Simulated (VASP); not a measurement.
GaN, 2 atoms in the cell. The structure is cubic, space group F-43m (No. 216). The conventional cell has a = 4.485 Å, b = 4.485 Å, c = 4.485 Å, α = 90.00°, β = 90.00°, γ = 90.00°. Ga (site symmetry -43m) has 4 N at 1.94 Å within 2.6 Å. N (site symmetry -43m) has 4 Ga at 1.94 Å within 2.6 Å. 

- Program: VASP 6.6.1
- Task: single point
- Functional: LDA
- Potentials or basis: VASP PAW LDA potentials, release 64 (Ga_d, N)
- Cutoff: 600 eV
- k mesh: 10 × 10 × 10
- Occupations: gaussian, width 0.01 eV
- Spin: no spin polarisation
- Dipole correction: no
- Further INCAR settings: ALGO = Normal; EDIFF = 1e-06; NBANDS = 16

Potentials or basis: VASP PAW LDA potentials, release 64 (Ga_d, N).

Launch:

```bash
$ cat potpaw_LDA.64/Ga_d/POTCAR potpaw_LDA.64/N/POTCAR > POTCAR
$ mpirun -np 1 vasp_std > vasp.out
```

Hardware: 1 thread of Intel(R) Xeon(R) Processor (Emerald Rapids), with other jobs on the host.

Q: Estimate the wall time of this run.

A: Run time: 13 s on 1 thread of Intel(R) Xeon(R) Processor (Emerald Rapids), with other jobs on the host, peak memory 0.15 GiB. Counts: scf iterations 13, k points 47.
